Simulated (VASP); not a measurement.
# SnH2 (Fm-3m) in VASP: further runs

The runs below take SnH2 through single point, relaxation of cell and atoms, with PBE.

Everything below comes from runs of VASP 6.6.1. Logs are shortened: lines on timing, memory, paths and dates and some standing lists are left out, and cuts for length are marked.

## Step 1: The cell of the first run

It takes space group Fm-3m (No. 225, cubic). The conventional cell has a = 5.309 Å, b = 5.309 Å, c = 5.309 Å, α = 90.00°, β = 90.00°, γ = 90.00°. Within 3.0 Å of Sn (site symmetry m-3m) lie 8 H at 2.30 Å. Within 3.0 Å of H (site symmetry -43m) lie 4 Sn at 2.30 Å and 6 H at 2.65 Å.

## Step 2: Single point, PBE

File INCAR:

```
ALGO = Normal
EDIFF = 1E-6
ENCUT = 500
GGA = PE
GGA_COMPAT = False
ISIF = 2
ISMEAR = -1
LASPH = True
LCHARG = True
LELF = True
LREAL = False
LVHAR = True
LWAVE = False
NBANDS = 15
NELM = 120
PREC = Accurate
SIGMA = 0.02
```

File KPOINTS:

```
k-points
0
Gamma
  8 8 8
```

File POSCAR:

```
SnH2
1.0
    0.0000000000      2.6545080109      2.6545080109
    2.6545080109      0.0000000000      2.6545080109
    2.6545080109      2.6545080109      0.0000000000
Sn H
1 2
Direct
    0.0000000000      0.0000000000      0.0000000000
    0.2500000000      0.2500000000      0.2500000000
    0.7500000000      0.7500000000      0.7500000000
```

Potentials or basis: VASP PAW PBE potentials, release 64 (Sn_d, H).

Command:

```console
$ cat potpaw_PBE.64/Sn_d/POTCAR potpaw_PBE.64/H/POTCAR > POTCAR
$ mpirun -np 1 vasp_std > vasp.out
```

OUTCAR:

```text
EDIFF = 1E-6
   ENCUT = 500
   GGA = PE
   ISIF = 2
   ISMEAR = -1
   LASPH = True
   LREAL = False
   NELM = 120
   PREC = Accurate

 ion  position               nearest neighbor table
   1  0.000  0.000  0.000-   3 2.30   3 2.30   3 2.30   2 2.30   3 2.30   2 2.30   2 2.30   2 2.30

   2  0.250  0.250  0.250-   1 2.30   1 2.30   1 2.30   1 2.30
   3  0.750  0.750  0.750-   1 2.30   1 2.30   1 2.30   1 2.30

  LATTYP: Found a face centered cubic cell.
 ALAT       =     5.3090160218

  Lattice vectors:

 A1 = (   0.0000000000,   2.6545080109,   2.6545080109)
 A2 = (   2.6545080109,   0.0000000000,   2.6545080109)
 A3 = (   2.6545080109,   2.6545080109,   0.0000000000)

Analysis of symmetry for initial positions (statically):
=====================================================================
 Subroutine PRICEL returns:
 Original cell was already a primitive cell.

 Routine SETGRP: Setting up the symmetry group for a
 face centered cubic supercell.

 Subroutine GETGRP returns: Found 48 space group operations
 (whereof 48 operations were pure point group operations)
 out of a pool of 48 trial point group operations.

The static configuration has the point symmetry O_h .

Analysis of symmetry for dynamics (positions and initial velocities):
=====================================================================
 Subroutine PRICEL returns:
 Original cell was already a primitive cell.

 Routine SETGRP: Setting up the symmetry group for a
 face centered cubic supercell.

 Subroutine GETGRP returns: Found 48 space group operations
 (whereof 48 operations were pure point group operations)
 out of a pool of 48 trial point group operations.

The dynamic configuration has the point symmetry O_h .

 Subroutine INISYM returns: Found 48 space group operations
 (whereof 48 operations are pure point group operations),
 and found     1 'primitive' translations

----------------------------------------------------------------------------------------

                                     Primitive cell

  volume of cell :      37.4095

  direct lattice vectors                    reciprocal lattice vectors
     0.000000000  2.654508011  2.654508011    -0.188358821  0.188358821  0.188358821
     2.654508011  0.000000000  2.654508011     0.188358821 -0.188358821  0.188358821
     2.654508011  2.654508011  0.000000000     0.188358821  0.188358821 -0.188358821

  length of vectors
     3.754041230  3.754041230  3.754041230     0.326247049  0.326247049  0.326247049

  position of ions in fractional coordinates (direct lattice)
     0.000000000  0.000000000  0.000000000
     0.250000000  0.250000000  0.250000000
     0.750000000  0.750000000  0.750000000

  ion indices of the primitive-cell ions
   primitive index   ion index
                 1           1
                 2           2
                 3           3

----------------------------------------------------------------------------------------

 KPOINTS: k-points

Automatic generation of k-mesh.
 Grid dimensions read from file:
 generate k-points for:    8    8    8

 Generating k-lattice:

  Cartesian coordinates                     Fractional coordinates (reciprocal lattice)
    -0.023544853  0.023544853  0.023544853     0.125000000  0.000000000  0.000000000
     0.023544853 -0.023544853  0.023544853     0.000000000  0.125000000  0.000000000
     0.023544853  0.023544853 -0.023544853     0.000000000  0.000000000  0.125000000

  Length of vectors
     0.040780881  0.040780881  0.040780881

  Shift w.r.t. Gamma in fractional coordinates (k-lattice)
     0.000000000  0.000000000  0.000000000

 Subroutine IBZKPT returns following result:
 ===========================================

 Found     29 irreducible k-points:

 Following reciprocal coordinates:
            Coordinates               Weight
  0.000000  0.000000  0.000000      1.000000
  0.125000  0.000000  0.000000      8.000000
  0.250000  0.000000  0.000000      8.000000
  0.375000  0.000000  0.000000      8.000000
  0.500000  0.000000  0.000000      4.000000
  0.125000  0.125000  0.000000      6.000000
[... 16 lines left out ...]
  0.500000  0.250000  0.125000     48.000000
 -0.375000  0.250000  0.125000     24.000000
 [... further k-points ...]
   k-points           NKPTS =     29   k-points in BZ     NKDIM =     29   number of bands    NBANDS=     15
   number of dos      NEDOS =    301   number of ions     NIONS =      3
   total plane-waves  NPLWV =  21952
   dimension x,y,z NGX =    28 NGY =   28 NGZ =   28
   dimension x,y,z NGXF=    56 NGYF=   56 NGZF=   56
   ions per type =               1   2
   NGX,Y,Z   is equivalent  to a cutoff of  12.40, 12.40, 12.40 a.u.
   NGXF,Y,Z  is equivalent  to a cutoff of  24.80, 24.80, 24.80 a.u.
 SYSTEM =  unknown system
   PREC   = accura    normal or accurate (medium, high low for compatibility)
   ISTART =      0    job   : 0-new  1-cont  2-samecut
   ICHARG =      2    charge: 1-file 2-atom 10-const
   ISPIN  =      1    spin polarized calculation?
   LNONCOLLINEAR =      F non collinear calculations
   LSORBIT =      F    spin-orbit coupling
   LASPH  =      T    aspherical Exc in radial PAW
   ENCUT  =  500.0 eV  36.75 Ry    6.06 a.u.   6.84  6.84  6.84*2*pi/ulx,y,z
   NELM   =    120;   NELMIN=  2; NELMDL= -5     # of ELM steps
   EDIFF  = 0.1E-05   stopping-criterion for ELM
   LREAL  =      F    real-space projection
   EDIFFG = 0.1E-04   stopping-criterion for IOM
   NSW    =      0    number of steps for IOM
   IBRION =     -1    ionic relax: 0-MD 1-quasi-New 2-CG
   NFREE  =      0    steps in history (QN), initial steepest desc. (CG)
   ISIF   =      2    stress and relaxation
   ISYM   =      2    0-nonsym 1-usesym 2-fastsym
   POTIM  = 0.5000    time-step for ionic-motion
   TEBEG  =    0.0;   TEEND  =   0.0 temperature during run
   PSTRESS=    0.0 pullay stress
   NELECT =      16.0000    total number of electrons
   NUPDOWN=      -1.0000    fix difference up-down
   EMIN   =  10.00;   EMAX   =-10.00  energy-range for DOS
   EFERMI =   0.00;   METHOD = LEGACY
   ISMEAR =    -1;   SIGMA  =   0.02  broadening in eV -4-tet -1-fermi 0-gaus
   EFERMI_NEDOS =   21; number of points for ismear=-14 and -15
   IALGO  =     38    algorithm
   IMIX   =      4    mixing-type and parameters
     AMIX     =   0.40;   BMIX     =  1.00
     AMIX_MAG =   1.60;   BMIX_MAG =  1.00
  volume/ion in A,a.u.               =      12.47        84.15
  Fermi-wavevector in a.u.,A,eV,Ry     =   1.233448  2.330878 20.699816  1.521394
  Thomas-Fermi vector in A             =   2.368178
   LORBIT       =      0    0 simple, 1 ext, 2 COOP (PROOUT), +10 PAW based schemes
   GGA     = PE    functional components
   LHFCALC =     F    Hartree Fock is set to
   AEXX    =    0.0000 exact exchange contribution
   IVDW    =     0    specifies the selected vdW correction
   LEPSILON=     F    determine dielectric tensor
   LRPA    =     F    only Hartree local field effects (RPA)
 non-spin polarized calculation
  energy-cutoff  :      500.00
  volume of cell :       37.41
 maximum number of plane-waves:       960
   NGX = 13   NGY = 13   NGZ = 13

 number of electron      15.9999996 magnetization

 Free energy of the ion-electron system (eV)
  ---------------------------------------------------
  ext. energy  EPLUGINS =         0.00000000
  ---------------------------------------------------
  free energy    TOTEN  =        -9.05271236 eV

  energy without entropy =       -9.05159739  energy(sigma->0) =       -9.05215487

 E-fermi :   6.2118     XC(G=0):  -9.7521

 val. band max:        5.8461469930   @ k =  -0.3750   0.3750   0.1250
 cond. band min:       6.2417567775   @ k =  -0.2500   0.3750   0.1250
 fundamental gap:      0.3956097844
 Fermi energy:         6.2118090703

 k-point     1 :       0.0000    0.0000    0.0000
  band No.  band energies     occupation
      1     -15.7553      2.00000
      2     -15.7553      2.00000
      3     -15.7553      2.00000
      4     -15.7277      2.00000
      5     -15.7277      2.00000
      6      -5.5348      2.00000
      7       5.0875      2.00000
      8      10.6468      0.00000
      9      10.6468      0.00000
     10      10.6468      0.00000
     11      11.2625      0.00000
     12      14.0970      0.00000
     13      14.0970      0.00000
     14      14.0970      0.00000
     15      17.0169      0.00000

 k-point     2 :       0.1250    0.0000    0.0000
  band No.  band energies     occupation
      1     -15.7567      2.00000
      2     -15.7509      2.00000
      3     -15.7509      2.00000
      4     -15.7270      2.00000
      5     -15.7270      2.00000
      6      -5.2893      2.00000
      7       4.7496      2.00000
      8       8.3820      0.00000
      9      10.2774      0.00000
     10      10.2774      0.00000
     11      11.7344      0.00000
     12      14.6514      0.00000
     13      14.6514      0.00000
     14      15.8805      0.00000
     15      16.8172      0.00000

 k-point     3 :       0.2500    0.0000    0.0000
  band No.  band energies     occupation
      1     -15.7604      2.00000
      2     -15.7476      2.00000
      3     -15.7476      2.00000
      4     -15.7182      2.00000
      5     -15.7182      2.00000
      6      -4.5556      2.00000
      7       3.2061      2.00000
      8       6.9312      0.00000
      9       9.6630      0.00000
     10       9.6630      0.00000
     11      11.0686      0.00000
     12      14.7543      0.00000
     13      14.7543      0.00000
     14      16.6982      0.00000
     15      17.4456      0.00000
[... 343 lines left out ...]
 k-point    23 :       0.5000    0.2500    0.1250
  band No.  band energies     occupation
      1     -15.7639      2.00000
      2     -15.7497      2.00000
      3     -15.7315      2.00000
      4     -15.7143      2.00000
      5     -15.7013      2.00000
      6      -2.7304      2.00000
      7       1.4003      2.00000
      8       3.7487      2.00000
      9       7.2831      0.00000
     10       9.7648      0.00000
     11      11.2109      0.00000
     12      14.5785      0.00000
     13      16.8845      0.00000
     14      17.7290      0.00000
     15      19.9643      0.00000

 k-point    24 :      -0.3750    0.2500    0.1250
  band No.  band energies     occupation
      1     -15.7567      2.00000
      2     -15.7551      2.00000
      3     -15.7290      2.00000
      4     -15.7162      2.00000
      5     -15.6973      2.00000
      6      -1.6369      2.00000
      7      -0.0714      2.00000
      8       3.6084      2.00000
      9       6.9613      0.00000
     10      10.2227      0.00000
     11      10.6349      0.00000
     12      15.8487      0.00000
     13      16.2366      0.00000
     14      18.5300      0.00000
     15      18.6131      0.00000

 [... further k-points ...]

------------------------ aborting loop because EDIFF is reached ----------------------------------------

  FORCE on cell =-STRESS in cart. coord.  units (eV):
  Direction    XX          YY          ZZ          XY          YZ          ZX
  --------------------------------------------------------------------------------------
  -------------------------------------------------------------------------------------
  Total        0.2691713      0.2691713      0.2691713     -0.0000000      0.0000000      0.0000000
  in kB       11.5280884     11.5280884     11.5280884     -0.0000000      0.0000000      0.0000000
  external PRESSURE =      11.5280884 kB  Pullay stress =       0.0000000 kB

 VOLUME and BASIS-vectors are now :
 -----------------------------------------------------------------------------
  energy-cutoff  :      500.00
  volume of cell :       37.41
      direct lattice vectors                 reciprocal lattice vectors
     0.000000000  2.654508011  2.654508011    -0.188358821  0.188358821  0.188358821
     2.654508011  0.000000000  2.654508011     0.188358821 -0.188358821  0.188358821
     2.654508011  2.654508011  0.000000000     0.188358821  0.188358821 -0.188358821

 POSITION                                       TOTAL-FORCE (eV/Angst)
 -----------------------------------------------------------------------------------
      0.00000      0.00000      0.00000         0.000000      0.000000      0.000000
      1.32725      1.32725      1.32725        -0.000000     -0.000000     -0.000000
      3.98176      3.98176      3.98176        -0.000000     -0.000000      0.000000
 -----------------------------------------------------------------------------------
    total drift:                               -0.000000     -0.000000      0.000000

  FREE ENERGIE OF THE ION-ELECTRON SYSTEM (eV)
  ---------------------------------------------------
  free  energy   TOTEN  =        -9.0527123569 eV

  energy  without entropy=       -9.0515973911  energy(sigma->0) =       -9.05215487
```

Wall time 21 s (1 thread of Intel Xeon 8481C, shared host); peak memory 0.16 GiB.

What came out:

| Property | Result |
| --- | --- |
| Free energy | -9.0527 eV |
| Pressure | 1.2 GPa |
| Band gap on the k mesh | zero (bands 8 and 9 overlap by 5.49 eV) |

Caveat: the structure was generated, so it needn't be the stable form of SnH2; spin-orbit coupling is left out, which moves the levels of the heavy elements.

(Part 1 of 2 ends here.)

The gap in the log of VASP goes by the Fermi energy; the results here count the filled bands.